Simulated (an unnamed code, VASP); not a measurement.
## One calculation of Zr5N, two programs

```
CELL_PARAMETERS angstrom
1.66373 -5.62602 0.00000
1.66373 5.62602 0.00000
0.00000 0.00000 7.29020
ATOMIC_POSITIONS crystal
Zr 0.86894 0.13106 0.21160
Zr 0.13106 0.86894 0.21160
Zr 0.13106 0.86894 0.78840
Zr 0.86894 0.13106 0.78840
Zr 0.50000 0.50000 0.50000
N 0.00000 0.00000 0.00000
```

Alike in both runs: functional PBE; k mesh 6 × 6 × 4; occupations gaussian, width 0.1 eV; no spin polarisation.

The unnamed code relaxed the structure, and its values are those at the end. VASP's run is a single point on that final structure, the one shown.

|  | VASP | unnamed code |
| --- | --- | --- |
| version | VASP 6.6.1 | unnamed code |
| potentials or method | VASP PAW PBE potentials, release 64 (Zr_sv, N) | scalar-relativistic, plane waves, PAW |
| plane-wave cutoff (eV) | 520 | 420 |
| valence electrons in the cell | 65 | 65 |

|  | VASP | unnamed code | unnamed code less VASP |
| --- | --- | --- | --- |
| gap on the k mesh at the Fermi level (eV) | none | none | - |
| pressure (GPa) | 0.1 | 0.0 | -0.05 |
| rms of the force components (eV/Å) | 0.014 | 0.013 | -0.0012 |

A gap of «none» marks a metal or a gap that the smearing closes. With one functional, cell and mesh, what is left measures potentials, basis and numerics.

Cost of the runs:

|  | unnamed code | VASP |
| --- | --- | --- |
| wall time | 39 s | not given |
| run on | 1 thread | 1 core |
| processor | Intel Xeon Platinum 8375C (Ice Lake) | AMD EPYC 9R45 (Zen 5) |
| launch command | `dft run input.yaml --threads 1 --pin off --max-ram 2560MiB --backend cpu --events-out ev --progress --plain --runs-dir out` | `mpirun -np 1 vasp_std > vasp.out` |

Each run was timed once on a host shared with other jobs, which can slow it. The unnamed code's time covers its whole relaxation, of 4 steps. The unnamed code was a development build. These times show the scale of the cost.
